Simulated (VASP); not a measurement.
Write the native input for VASP 6.6.1 that does the following.

```
Task                   : relaxation of cell and atoms
Functional             : PBE
Potentials or basis    : VASP PAW PBE potentials, release 64 (Hf_pv, Mo_sv, C)
Cutoff                 : 600 eV
k mesh                 : 8 × 4 × 8
Occupations            : gaussian, width 0.2 eV
Spin                   : no spin polarisation
Dipole correction      : no
Further INCAR settings : ALGO = Fast; EDIFF = 1e-06; IBRION = 2; EDIFFG = -0.025; NSW = 80; ISIF = 3
```

The structure of HfMoC2 lies in POSCAR:

```
HfMoC2
1.0
   -3.1399367201     -0.0239901923     -0.0112839649
    0.0415522320      5.4411914905      0.0652926155
    1.5445134694     -0.9567723190     -5.1088786707
Hf Mo C
2 2 4
Direct
    0.0030279507     -0.0135501995      0.0085763531
    0.4667354378      0.4957375575     -0.0241301884
    0.2424089003      0.7410902396      0.4926581309
    0.7599028537      0.2505616482      0.5119540878
    0.6189001532      0.8827186914      0.2549981641
    0.1491409388      0.3814731729      0.2688550347
    0.8868328820      0.6221912036      0.7464852467
    0.3730508835      0.1397776864      0.7406031710
```

These files were run (other wordings do the same):

INCAR

```
PREC = Accurate ; ENCUT = 600
EDIFF = 1E-6 ; ISMEAR = 0
SIGMA = 0.2 ; LREAL = F
LASPH = T ; NELM = 80
ALGO = Fast ; ISIF = 3
LWAVE = F ; LCHARG = F
GGA = PE ; IBRION = 2
NSW = 80 ; EDIFFG = -0.025
```

KPOINTS

```
regular mesh
0
Gamma
  8 4 8
```

Potentials or basis: VASP PAW PBE potentials, release 64 (Hf_pv, Mo_sv, C).

Command:

```console
$ cat potpaw_PBE.64/Hf_pv/POTCAR potpaw_PBE.64/Mo_sv/POTCAR potpaw_PBE.64/C/POTCAR > POTCAR
$ mpirun -np 1 vasp_std > vasp.out
```

It gave:

```json
{
 "Relaxed volume": "11.33 Å³/atom",
 "Relaxed cell": "a = 3.172 Å, b = 5.490 Å, c = 5.520 Å, α = 99.55°, β = 106.70°, γ = 90.00°",
 "Space group after relaxing (to 0.1 Å)": "R-3m (No. 166)",
 "Energy gained by relaxing": "102.6 meV/atom",
 "Ionic steps": "15",
 "Pressure after relaxing": "-0.1 GPa",
 "Largest force after relaxing": "0.014 eV/Å",
 "Band gap on the k mesh": "zero (bands 32 and 33 overlap by 1.37 eV)"
}
```

Caveat: spin-orbit coupling is left out, which moves the levels of the heavy elements.

It took 2.3 h on 1 thread of Oxide Virtual Turin-like Processor, with other jobs on the host, peak memory 0.57 GiB.
